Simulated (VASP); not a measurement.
Al2BAs3:

```
Al B As
1.0
    -1.86772    1.86772    7.92405
     1.86772   -1.86772    7.92405
     1.86772    1.86772   -7.92405
Al B As
2 1 3
Direct
  0.83333 0.83333 0.00000
  0.16667 0.16667 0.00000
  0.50000 0.50000 0.00000
  0.58333 0.08333 0.50000
  0.25000 0.75000 0.50000
  0.91667 0.41667 0.50000
```

| Property | Result |
| --- | --- |
| Program | VASP 6.6.1 |
| Task | relaxation of cell and atoms |
| Functional | PBE |
| Potentials or basis | VASP PAW PBE potentials, release 64 (Al, B, As) |
| Cutoff | 600 eV |
| k mesh | 6 × 6 × 6 |
| Occupations | gaussian, width 0.1 eV |
| Spin | no spin polarisation |

At the start: pressure 12.3 GPa; volume 18.43 Å³/atom.

**Question.** How do energy, volume and symmetry change on relaxing?

**Answer.** Over 8 steps the energy falls by 206.9 meV/atom and the volume is 20.18 Å³/atom (+9.5 %); space group I-4m2 (No. 119, to 0.1 Å) before and after.

The path:
| step | energy change (eV) | largest force (eV/Å) | pressure (GPa) | volume (Å³) |
| --- | --- | --- | --- | --- |
| 1 | 0.0000 | 3.5683 | 12.27 | 110.57 |
| 2 | -0.8030 | 0.9801 | -6.23 | 134.72 |
| 3 | -0.9565 | 0.9702 | -2.40 | 126.88 |
| 4 | -1.1437 | 0.6282 | -1.21 | 123.86 |
| 5 | -1.2225 | 0.3577 | 0.52 | 120.52 |
| 6 | -1.2400 | 0.0752 | -0.13 | 121.39 |
| 7 | -1.2400 | 0.0718 | -0.13 | 121.39 |
| 8 | -1.2414 | 0.0368 | 0.03 | 121.11 |

Final structure:
```
Al B As
1.0
    -1.90393    1.90393    8.35240
     1.90393   -1.90393    8.35240
     1.90393    1.90393   -8.35240
Al B As
2 1 3
Cartesian
  0.0000 0.0000 14.0373
  0.0000 0.0000 2.6675
  0.0000 0.0000 8.3524
  0.0000 1.9039 1.1385
  1.9039 0.0000 4.1762
  0.0000 1.9039 7.2139
```

Cost: a run of the PBE cell relaxation behind this (6 atoms in its input) took 20 min of wall time on one MPI rank of Intel Xeon Platinum 8259CL (Skylake/Cascade Lake). Launch command: `mpirun -np 1 vasp_std > vasp.out`. The host was shared, so the time is rough.
